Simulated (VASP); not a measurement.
Set up this calculation in VASP 6.6.1, as the native input.

```
Task                   : single point
Functional             : r2SCAN
Potentials or basis    : VASP PAW PBE potentials, release 64 (Te, Mo_sv, As)
Cutoff                 : 440 eV
k mesh                 : 12 × 12 × 1
Occupations            : gaussian, width 0.04 eV
Spin                   : no spin polarisation
Dipole correction      : yes
Further INCAR settings : ALGO = Normal; EDIFF = 1e-06; NBANDS = 26
```

System: Te2MoAs2 (an interface model).

```
Te Mo As
1.0
     3.56737    0.00000    0.00000
    -1.78369    3.08943    0.00000
     0.00000    0.00000   23.42000
Te Mo As
2 1 2
Direct
  0.66667 0.33333 0.31776
  0.66667 0.33333 0.47040
  0.33333 0.66667 0.39403
  0.33333 0.66667 0.62581
  0.66667 0.33333 0.68433
```

These files were run (other wordings do the same):

POSCAR

```
Te2MoAs2
1.0
    3.5673721029      0.0000000000      0.0000000000
   -1.7836860515      3.0894348659      0.0000000000
    0.0000000000      0.0000000000     23.4200000000
Te Mo As
2 1 2
Direct
    0.6666666667      0.3333333333      0.3177565891
    0.6666666667      0.3333333333      0.4703974343
    0.3333333333      0.6666666667      0.3940251197
    0.3333333333      0.6666666667      0.6258063469
    0.6666666667      0.3333333333      0.6843287713
```

INCAR.step1

```
SYSTEM = Te2MoAs2
ALGO     = Normal         ! electronic algorithm
DIPOL    = 0.5 0.5 0.498
EDIFF    = 1E-5           ! SCF threshold, eV
ENCUT    = 440            ! plane-wave cutoff, eV
GGA      = PE             ! functional
GGA_COMPAT= .FALSE.      
IDIPOL   = 3            
ISMEAR   = 0              ! smearing method
LASPH    = .TRUE.         ! aspherical terms in the spheres
LCHARG   = .FALSE.        ! write CHGCAR
LDIPOL   = .TRUE.       
LREAL    = .FALSE.        ! projectors in reciprocal space
LWAVE    = .TRUE.         ! write WAVECAR
NBANDS   = 26             ! bands
NELM     = 120            ! most SCF steps
NELMDL   = -8           
PREC     = Accurate       ! precision mode
SIGMA    = 0.04           ! smearing width, eV
```

INCAR.step2

```
SYSTEM = Te2MoAs2
ALGO     = Normal         ! electronic algorithm
DIPOL    = 0.5 0.5 0.498
EDIFF    = 1E-6           ! SCF threshold, eV
ENCUT    = 440            ! plane-wave cutoff, eV
GGA_COMPAT= .FALSE.      
IDIPOL   = 3            
ISIF     = 2              ! what is computed and relaxed
ISMEAR   = 0              ! smearing method
ISTART   = 1            
LASPH    = .TRUE.         ! aspherical terms in the spheres
LCHARG   = .FALSE.        ! write CHGCAR
LDIPOL   = .TRUE.       
LMIXTAU  = .TRUE.       
LREAL    = .FALSE.        ! projectors in reciprocal space
LWAVE    = .FALSE.        ! write WAVECAR
METAGGA  = R2SCAN         ! meta-GGA
NBANDS   = 26             ! bands
NELM     = 120            ! most SCF steps
PREC     = Accurate       ! precision mode
SIGMA    = 0.04           ! smearing width, eV
```

KPOINTS

```
k-points
0
G
  12 12 1
  0 0 0
```

Potentials or basis: VASP PAW PBE potentials, release 64 (Te, Mo_sv, As).

Launch:

```sh
$ cat potpaw_PBE.64/Te/POTCAR potpaw_PBE.64/Mo_sv/POTCAR potpaw_PBE.64/As/POTCAR > POTCAR
$ cp INCAR.step1 INCAR
$ mpirun -np 1 vasp_std > vasp.out
$ cp INCAR.step2 INCAR
$ mpirun -np 1 vasp_std > vasp.out
```

It gave:

```yaml
Largest_force: 0.082 eV/Å
Band_gap_on_the_k_mesh: 1.12 eV
```

Caveat: the PAW data sets were made with another functional, which shifts forces and pressure a little; spin-orbit coupling is left out, which moves the levels of the heavy elements.

Wall time 6.2 min on 1 thread of Intel Xeon 8481C (shared host), peak memory 0.39 GiB.
